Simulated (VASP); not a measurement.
System: Mg15GaO16 (a cell with a defect).

```
CELL_PARAMETERS angstrom
8.42881 0.00000 0.00000
0.00000 8.42881 0.00000
0.00000 0.00000 8.42881
ATOMIC_POSITIONS crystal
O 0.25124 0.97955 0.99979
O 0.25209 0.99633 0.49969
O 0.25243 0.51975 0.99936
O 0.25923 0.50297 0.49957
O 0.74948 0.99653 0.99968
O 0.74824 0.99874 0.49967
O 0.74867 0.50326 0.99962
O 0.74204 0.50096 0.49961
O 0.98004 0.25066 0.99991
O 0.99697 0.25152 0.49972
O 0.99706 0.74897 0.99972
O 0.99931 0.74769 0.49968
O 0.52022 0.25193 0.99940
O 0.50358 0.25870 0.49960
O 0.50379 0.74810 0.99965
O 0.50152 0.74139 0.49960
O 0.00016 0.99959 0.25054
O 0.00030 0.99977 0.74897
O 0.00032 0.49975 0.25166
O 0.00042 0.49980 0.74767
O 0.50033 0.99969 0.25163
O 0.50043 0.99982 0.74764
O 0.50033 0.49979 0.25773
O 0.50058 0.50005 0.74126
O 0.25077 0.25008 0.27031
O 0.25134 0.25062 0.72926
O 0.25087 0.74897 0.25362
O 0.25094 0.74903 0.74560
O 0.74950 0.25029 0.25369
O 0.74954 0.25039 0.74564
O 0.74966 0.74909 0.25143
O 0.74985 0.74924 0.74786
Mg 0.00034 0.99974 0.99969
Mg 0.00072 0.00020 0.49970
Mg 0.00045 0.49958 0.99960
Mg 0.00054 0.49920 0.49968
Mg 0.50003 0.99994 0.99971
Mg 0.49964 0.00023 0.49964
Mg 0.50013 0.49956 0.99964
Mg 0.24815 0.24791 0.49974
Mg 0.24984 0.74985 0.99984
Mg 0.24868 0.75119 0.49959
Mg 0.75037 0.24909 0.99948
Mg 0.75179 0.24814 0.49968
Mg 0.75068 0.75021 0.99976
Mg 0.75184 0.75132 0.49965
Mg 0.24977 0.99991 0.24908
Mg 0.24993 0.99974 0.75032
Mg 0.24865 0.49912 0.24747
Mg 0.24884 0.49957 0.75171
Mg 0.75069 0.00021 0.24875
Mg 0.75073 0.00013 0.75059
Mg 0.75192 0.49923 0.24750
Mg 0.75191 0.49936 0.75181
Mg 0.00028 0.24920 0.24890
Mg 0.00043 0.24932 0.75041
Mg 0.00074 0.75018 0.24875
Mg 0.00076 0.75026 0.75060
Mg 0.49984 0.24817 0.24754
Mg 0.49996 0.24826 0.75166
Mg 0.49979 0.75131 0.24760
Mg 0.49989 0.75138 0.75178
Ga 0.49967 0.49908 0.49966
Ga 0.24895 0.24854 0.99962
```

Base run:

- Program: VASP 6.6.1
- Functional: HSE06
- Potentials or basis: VASP PAW PBE potentials, release 64 (O, Mg, Ga_d)
- Cutoff: 520 eV
- k mesh: 1 × 1 × 1, shifted
- Occupations: fermi-dirac, width 0.05 eV
- Spin: no spin polarisation

Its results: band gap on the k mesh 2.39 eV; pressure 1.7 GPa; largest force 0.237 eV/Å.

Question: The run is repeated on the same cell with these changes: functional from HSE06 to PBEsol. What comes out?

Answer: Band gap on the k mesh 1.39 eV; pressure 2.9 GPa; largest force 0.044 eV/Å.

Caveats: the PAW data sets were made with another functional, which shifts forces and pressure a little.

A k mesh can miss the band edges.

Wall-clock times with 64 atoms in the input: PBEsol single point, 4.9 min; HSE06 single point, 28 min. They ran on one MPI rank of AMD EPYC 7R13 (Zen 3). Launch command: `mpirun -np 1 vasp_std > vasp.out`. The times give a sense of scale, and aren't a controlled comparison. The hosts were shared with other jobs, which can slow a run.
